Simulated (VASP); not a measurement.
# Mg5Se2 (P-3m1) in VASP: further runs

The runs below take Mg5Se2 through single point, with PBE.

All numbers are computed with VASP 6.6.1; they aren't measurements. Logs are shortened: lines on timing, memory, paths and dates and some standing lists are left out, and cuts for length are marked.

**1. The cell of the first run**

The structure is trigonal, space group P-3m1 (No. 164). The conventional cell has a = 6.406 Å, b = 6.406 Å, c = 5.305 Å, α = 90.00°, β = 90.00°, γ = 120.00°. Within 3.5 Å of Mg (site symmetry 2/m) lie 2 Se at 2.63 Å and 6 Mg at 3.20 Å. Within 3.5 Å of Mg (site symmetry -3m) lie 8 Mg at 2.65 to 3.20 Å. Mg (site symmetry -3m) has 2 Mg at 2.65 Å within 3.5 Å. Within 3.5 Å of Se (site symmetry 3m) lie 3 Mg at 2.63 Å.

The cell was generated, and may not be a known phase.

**2. Single point, PBE**

File INCAR:

```
ALGO = Normal
EDIFF = 1E-6
ENCUT = 600
GGA = PE
GGA_COMPAT = False
ISIF = 2
ISMEAR = 0
LASPH = True
LCHARG = True
LELF = True
LREAL = False
LVHAR = True
LWAVE = False
NBANDS = 20
NELM = 120
PREC = Accurate
SIGMA = 0.2
```

File KPOINTS:

```
k-points
0
Gamma
  4 4 3
```

File POSCAR:

```
Mg5Se2
1.0
    6.4064773740      0.0000000000      0.0000000000
   -3.2032386870      5.5481721546      0.0000000000
    0.0000000000      0.0000000000      5.3053794573
Mg Se
5 2
Direct
    0.5000000000      0.0000000000      0.5000000000
    0.0000000000      0.5000000000      0.5000000000
    0.5000000000      0.5000000000      0.5000000000
    0.0000000000      0.0000000000      0.5000000000
    0.0000000000      0.0000000000      0.0000000000
    0.3333333333      0.6666666667      0.8512246033
    0.6666666667      0.3333333333      0.1487753967
```

Potentials or basis: VASP PAW PBE potentials, release 64 (Mg, Se).

On the command line:

```console
> cat potpaw_PBE.64/Mg/POTCAR potpaw_PBE.64/Se/POTCAR > POTCAR
> mpirun -np 1 vasp_std > vasp.out
```

OUTCAR:

```text
EDIFF = 1E-6
   ENCUT = 600
   GGA = PE
   ISIF = 2
   ISMEAR = 0
   LASPH = True
   LREAL = False
   NELM = 120
   PREC = Accurate

 ion  position               nearest neighbor table
   1  0.500  0.000  0.500-   6 2.63   7 2.63   2 3.20   3 3.20   3 3.20   2 3.20   4 3.20   4 3.20

   2  0.000  0.500  0.500-   6 2.63   7 2.63   1 3.20   4 3.20   4 3.20   1 3.20   3 3.20   3 3.20

   3  0.500  0.500  0.500-   6 2.63   7 2.63   1 3.20   4 3.20   1 3.20   4 3.20   2 3.20   2 3.20

   4  0.000  0.000  0.500-   5 2.65   5 2.65   2 3.20   3 3.20   2 3.20   3 3.20   1 3.20   1 3.20

   5  0.000  0.000  0.000-   4 2.65   4 2.65
   6  0.333  0.667  0.851-   1 2.63   2 2.63   3 2.63
   7  0.667  0.333  0.149-   1 2.63   2 2.63   3 2.63

  LATTYP: Found a hexagonal cell.
 ALAT       =     6.4064773740
 C/A-ratio  =     0.8281274010

  Lattice vectors:

 A1 = (   6.4064773740,   0.0000000000,   0.0000000000)
 A2 = (  -3.2032386870,   5.5481721546,   0.0000000000)
 A3 = (   0.0000000000,   0.0000000000,   5.3053794573)

Analysis of symmetry for initial positions (statically):
=====================================================================
 Subroutine PRICEL returns:
 Original cell was already a primitive cell.

 Routine SETGRP: Setting up the symmetry group for a
 hexagonal supercell.

 Subroutine GETGRP returns: Found 12 space group operations
 (whereof 12 operations were pure point group operations)
 out of a pool of 24 trial point group operations.

The static configuration has the point symmetry D_3d.

Analysis of symmetry for dynamics (positions and initial velocities):
=====================================================================
 Subroutine PRICEL returns:
 Original cell was already a primitive cell.

 Routine SETGRP: Setting up the symmetry group for a
 hexagonal supercell.

 Subroutine GETGRP returns: Found 12 space group operations
 (whereof 12 operations were pure point group operations)
 out of a pool of 24 trial point group operations.

The dynamic configuration has the point symmetry D_3d.

 Subroutine INISYM returns: Found 12 space group operations
[... 88 lines left out ...]
   LASPH  =      T    aspherical Exc in radial PAW
   ENCUT  =  600.0 eV  44.10 Ry    6.64 a.u.  12.80 12.80 10.60*2*pi/ulx,y,z
   NELM   =    120;   NELMIN=  2; NELMDL= -5     # of ELM steps
   EDIFF  = 0.1E-05   stopping-criterion for ELM
   LREAL  =      F    real-space projection
   EDIFFG = 0.1E-04   stopping-criterion for IOM
   NSW    =      0    number of steps for IOM
   IBRION =     -1    ionic relax: 0-MD 1-quasi-New 2-CG
   NFREE  =      0    steps in history (QN), initial steepest desc. (CG)
   ISIF   =      2    stress and relaxation
   ISYM   =      2    0-nonsym 1-usesym 2-fastsym
   POTIM  = 0.5000    time-step for ionic-motion
   TEBEG  =    0.0;   TEEND  =   0.0 temperature during run
   PSTRESS=    0.0 pullay stress
   NELECT =      22.0000    total number of electrons
   NUPDOWN=      -1.0000    fix difference up-down
   EMIN   =  10.00;   EMAX   =-10.00  energy-range for DOS
   EFERMI =   0.00;   METHOD = LEGACY
   ISMEAR =     0;   SIGMA  =   0.20  broadening in eV -4-tet -1-fermi 0-gaus
   EFERMI_NEDOS =   21; number of points for ismear=-14 and -15
   IALGO  =     38    algorithm
   IMIX   =      4    mixing-type and parameters
     AMIX     =   0.40;   BMIX     =  1.00
     AMIX_MAG =   1.60;   BMIX_MAG =  1.00
  volume/ion in A,a.u.               =      26.94       181.80
  Fermi-wavevector in a.u.,A,eV,Ry     =   0.799933  1.511655  8.706279  0.639893
  Thomas-Fermi vector in A             =   1.907132
   LORBIT       =      0    0 simple, 1 ext, 2 COOP (PROOUT), +10 PAW based schemes
   GGA     = PE    functional components
   LHFCALC =     F    Hartree Fock is set to
   AEXX    =    0.0000 exact exchange contribution
   IVDW    =     0    specifies the selected vdW correction
   LEPSILON=     F    determine dielectric tensor
   LRPA    =     F    only Hartree local field effects (RPA)
 non-spin polarized calculation
 Gauss-broadening in eV      SIGMA  =   0.20
  energy-cutoff  :      600.00
  volume of cell :      188.58
 maximum number of plane-waves:      6339
 NGX is ok and might be reduce to    54

 number of electron      22.0000001 magnetization

 Free energy of the ion-electron system (eV)
  ---------------------------------------------------
  ext. energy  EPLUGINS =         0.00000000
  ---------------------------------------------------
  free energy    TOTEN  =       -15.20444717 eV

  energy without entropy =      -15.12028900  energy(sigma->0) =      -15.16236808

 E-fermi :   2.2253     XC(G=0):  -8.1655

 val. band max:        2.1277993779   @ k =   0.0000   0.2500   0.3333
 cond. band min:       2.2302197819   @ k =   0.0000   0.0000   0.0000
 fundamental gap:      0.1024204040
 Fermi energy:         2.2252665233

 k-point     1 :       0.0000    0.0000    0.0000
  band No.  band energies     occupation
      1     -10.8620      2.00000
      2     -10.4423      2.00000
      3      -2.5689      2.00000
      4      -1.4985      2.00000
      5      -1.4985      2.00000
      6      -1.1294      2.00000
[... 196 lines left out ...]
     19       6.4086      0.00000
     20       7.1691      0.00000

------------------------ aborting loop because EDIFF is reached ----------------------------------------

  FORCE on cell =-STRESS in cart. coord.  units (eV):
  Direction    XX          YY          ZZ          XY          YZ          ZX
  --------------------------------------------------------------------------------------
  -------------------------------------------------------------------------------------
  Total        0.6866828      0.6866828     -0.0325894      0.0000000      0.0000000      0.0000000
  in kB        5.8341965      5.8341965     -0.2768862      0.0000000      0.0000000      0.0000000
  external PRESSURE =       3.7971689 kB  Pullay stress =       0.0000000 kB

 VOLUME and BASIS-vectors are now :
 -----------------------------------------------------------------------------
  energy-cutoff  :      600.00
  volume of cell :      188.58
      direct lattice vectors                 reciprocal lattice vectors
     6.406477374  0.000000000  0.000000000     0.156092021  0.090119770  0.000000000
    -3.203238687  5.548172155  0.000000000     0.000000000  0.180239541  0.000000000
     0.000000000  0.000000000  5.305379457     0.000000000  0.000000000  0.188487932

 POSITION                                       TOTAL-FORCE (eV/Angst)
 -----------------------------------------------------------------------------------
      3.20324      0.00000      2.65269         0.000000      0.000000      0.000000
     -1.60162      2.77409      2.65269         0.000000      0.000000      0.000000
      1.60162      2.77409      2.65269         0.000000      0.000000      0.000000
      0.00000      0.00000      2.65269         0.000000      0.000000      0.000000
      0.00000      0.00000      0.00000         0.000000      0.000000      0.000000
     -0.00000      3.69878      4.51607        -0.000000     -0.000000     -0.029006
      3.20324      1.84939      0.78931         0.000000      0.000000      0.029006
 -----------------------------------------------------------------------------------
    total drift:                                0.000000      0.000000     -0.000000

  FREE ENERGIE OF THE ION-ELECTRON SYSTEM (eV)
  ---------------------------------------------------
  free  energy   TOTEN  =       -15.2044471689 eV

  energy  without entropy=      -15.1202890006  energy(sigma->0) =      -15.16236808
```

stdout:

```text
POSCAR found type information on POSCAR MgSe
 POSCAR found :  2 types and       7 ions
 scaLAPACK will be used
 LDA part: xc-table for (Slater+PW92), standard interpolation
 POSCAR, INCAR and KPOINTS ok, starting setup
 FFT: planning ... GRIDC
 FFT: planning ... GRID_SOFT
 FFT: planning ... GRID
 WAVECAR not read
 entering main loop
```

Wall time 55 s (1 thread of Intel Xeon 8481C, shared host); peak memory 0.34 GiB.

Results:

```yaml
Free_energy: -15.2044 eV
Pressure: 0.4 GPa
Largest_force: 0.029 eV/Å
Band_gap_on_the_k_mesh: zero (bands 11 and 12 overlap by 0.44 eV)
```

Forces in eV/Å, atoms in the order of the input:
```
Mg   0.000  0.000  0.000
Mg   0.000  0.000  0.000
Mg   0.000  0.000  0.000
Mg   0.000  0.000  0.000
Mg   0.000  0.000  0.000
Se   0.000  0.000 -0.029
Se   0.000  0.000  0.029
```

Stress tensor (GPa, compression positive):
```
 0.58  0.00  0.00
 0.00  0.58  0.00
 0.00  0.00 -0.03
```

Caveat: the k points lie up to 0.39 Å⁻¹ apart; semilocal functionals underestimate gaps, and a narrow one can read as zero.

**3. Single point, PBE**

This run uses another cell than the first one, of 23.94 Å³/atom.

File INCAR:

```
SYSTEM = Mg5Se2
PREC = Accurate
ENCUT = 600
EDIFF = 1E-6
ISMEAR = 0
SIGMA = 0.1
LREAL = .FALSE.
LASPH = .TRUE.
NELM = 120
ALGO = Normal
ISIF = 2
LWAVE = .FALSE.
LCHARG = .FALSE.
GGA = PE
NBANDS = 20
GGA_COMPAT = .FALSE.
```

File KPOINTS:

```
Automatic mesh
0
G
  6 6 2
  0 0 0
```

File POSCAR:

```
Mg5Se2
1.0
    3.7679555284      0.0000000000      0.0000000000
   -1.8839777642      3.2631452079      0.0000000000
    0.0000000000      0.0000000000     13.6296909950
Mg Se
5 2
Direct
    0.0000000000      0.0000000000      0.0000000000
    0.6666666667      0.3333333333      0.2382495965
    0.3333333333      0.6666666667      0.7617504035
    0.6666666667      0.3333333333      0.5875821412
    0.3333333333      0.6666666667      0.4124178588
    0.6666666667      0.3333333333      0.8814104916
    0.3333333333      0.6666666667      0.1185895084
```

Potentials or basis: VASP PAW PBE potentials, release 64 (Mg, Se).

On the command line:

```console
> cat potpaw_PBE.64/Mg/POTCAR potpaw_PBE.64/Se/POTCAR > POTCAR
> mpirun -np 1 vasp_std > vasp.out
```

Run time: 50 s. Hardware: 1 thread of Intel Xeon 8481C, shared host; peak memory 0.32 GiB.

It converged, with:

```
Free energy            : -18.2412 eV
Pressure               : -0.1 GPa
Largest force          : 0.184 eV/Å
Band gap on the k mesh : zero (bands 11 and 12 overlap by 0.62 eV)
```

Forces on the atoms (eV/Å):
```
Mg   0.000  0.000  0.000
Mg   0.000  0.000 -0.010
Mg   0.000  0.000  0.010
Mg   0.000  0.000 -0.184
Mg   0.000  0.000  0.184
Se   0.000  0.000 -0.008
Se   0.000  0.000  0.008
```

Stress tensor (GPa, compression positive):
```
-0.45  0.00  0.00
 0.00 -0.45  0.00
 0.00  0.00  0.57
```

Levels at points of the mesh, in eV from the Fermi level:
```csv
k point,band 7,band 8,band 9,band 10,band 11,band 12,band 13,band 14,band 15,band 16
"(0.00, 0.00, 0.00)",-1.71,-1.71,-1.54,-1.44,-1.44,2.36,2.42,3.18,5.28,5.40
"(0.50, 0.00, 0.00)",-2.85,-2.33,-1.90,-1.62,-0.72,-0.60,1.10,1.34,2.05,2.94
"(0.00, 0.00, 0.50)",-1.71,-1.71,-1.44,-1.44,-0.55,1.13,2.79,3.63,5.40,5.40
"(0.50, 0.00, 0.50)",-2.85,-2.33,-2.00,-1.64,-0.53,-0.41,0.78,1.05,2.22,2.87
```

Caveat: semilocal functionals underestimate gaps, and a narrow one can read as zero.

The gap in the log of VASP goes by the Fermi energy; the results here count the filled bands.